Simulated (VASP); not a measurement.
## TiTe: single point with PBE

TiTe:

```
CELL_PARAMETERS angstrom
0.00000 3.10989 3.10989
3.10989 0.00000 3.10989
3.10989 3.10989 0.00000
ATOMIC_POSITIONS crystal
Ti 0.50000 0.50000 0.50000
Te 0.00000 0.00000 0.00000
```

```yaml
Program: VASP 6.6.1
Task: single point
Functional: PBE
Potentials_or_basis: VASP PAW PBE potentials, release 64 (Ti_sv, Te)
Cutoff: 500 eV
k_mesh: 8 × 8 × 8
Occupations: fermi-dirac, width 0.05 eV
Spin: no spin polarisation
```

The pressure is -11.7 GPa and the band gap on the k mesh is zero (band 9 reaches 6.35 eV, above the bottom of band 10 at 5.70 eV).

Levels at points of the mesh, in eV from the Fermi level:
```csv
k point,band 5,band 6,band 7,band 8,band 9,band 10,band 11,band 12,band 13,band 14
"(0.00, 0.00, 0.00)",-12.31,-1.51,-1.51,-1.51,-0.41,-0.41,-0.41,-0.29,-0.29,1.12
"(0.50, 0.00, 0.00)",-11.51,-5.41,-3.02,-3.02,0.24,0.24,0.37,2.03,2.15,2.15
"(0.50, 0.50, 0.00)",-11.42,-4.68,-2.84,-2.84,-1.15,0.02,0.45,0.45,0.46,0.89
```

It used 16 s of CPU time on 1 thread of Intel Xeon 6975P-C, on a shared host.

Caveat: spin-orbit coupling is left out, which moves the levels of the heavy elements.
